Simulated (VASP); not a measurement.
Input of a VASP 6.6.1 run:

The input INCAR:

```
PREC = Accurate ; ENCUT = 520
EDIFF = 1E-7 ; ISMEAR = 0
SIGMA = 0.1 ; LREAL = False
LASPH = True ; NELM = 60
ALGO = Fast ; ISIF = 2
LWAVE = False ; LCHARG = True
GGA = PS ; LELF = True
LVHAR = True ; NBANDS = 17
```

File KPOINTS:

```
Automatic mesh
0
Gamma
  18 18 18
```

File POSCAR:

```
Al2Ru
1.0
   -1.5500967698      1.5500967698      4.1791889049
    1.5500967698     -1.5500967698      4.1791889049
    1.5500967698      1.5500967698     -4.1791889049
Al Ru
2 1
Direct
    0.6595439481      0.6595439481      0.0000000000
    0.3404560519      0.3404560519      0.0000000000
    0.0000000000      0.0000000000      0.0000000000
```

Potentials or basis: VASP PAW PBE potentials, release 64 (Al, Ru_pv).

Run with:

```bash
$ cat potpaw_PBE.64/Al/POTCAR potpaw_PBE.64/Ru_pv/POTCAR > POTCAR
$ mpirun -np 1 vasp_std > vasp.out
```

What does it give for the band gap on the k mesh?

Zero (bands 10 and 11 overlap by 0.18 eV).

Predict the pressure.

4.1 GPa.

Caveat: the cell stands under pressure; the PAW data sets were made with another functional, which shifts forces and pressure a little.

Cost: the PBEsol single point behind this (3 atoms in its input) took 18 min (wall time) on one MPI rank of Intel Xeon 8259CL. The host was shared, so the time is rough.
